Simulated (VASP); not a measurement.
WS2, 3 atoms in the cell. Symmetry: R3m, No. 160, trigonal system. The conventional cell has a = 2.859 Å, b = 2.859 Å, c = 20.874 Å, α = 90.00°, β = 90.00°, γ = 120.00°. W (site symmetry 3m) has 6 S at 2.49 Å and 6 W at 2.86 Å within 3.3 Å. S (site symmetry 3m) has 3 W at 2.49 Å and 6 S at 2.86 Å within 3.3 Å. S (site symmetry 3m) has 3 W at 2.49 Å and 6 S at 2.86 Å within 3.3 Å.  This cell differs from its parent crystal: ratio of the length along z to the lengths across it x 1.3, volume and fractional coordinates fixed.

| Quantity | Value |
| --- | --- |
| Program | VASP 6.6.1 |
| Task | single point |
| Functional | PBEsol |
| Dispersion | D3(BJ) |
| Potentials or basis | VASP PAW PBE potentials, release 64 (W_sv, S) |
| Cutoff | 520 eV |
| k mesh | 12 × 12 × 12 |
| Occupations | gaussian, width 0.05 eV |
| Spin | no spin polarisation |
| Dipole correction | no |
| Further INCAR settings | ALGO = Normal; EDIFF = 1e-07; NBANDS = 20 |

Potentials or basis: VASP PAW PBE potentials, release 64 (W_sv, S).

Command:

```console
$ cat potpaw_PBE.64/W_sv/POTCAR potpaw_PBE.64/S/POTCAR > POTCAR
$ mpirun -np 1 vasp_std > vasp.out
```

Hardware: 1 thread of AMD EPYC 9R45 96-Core Processor (Zen 5), on a shared host.

Task: How long does it take, and how much memory?

Result: Wall time 11 min on 1 thread of AMD EPYC 9R45 96-Core Processor (Zen 5), with other jobs on the host, peak memory 0.47 GiB. Counts: scf iterations 16, k points 189.
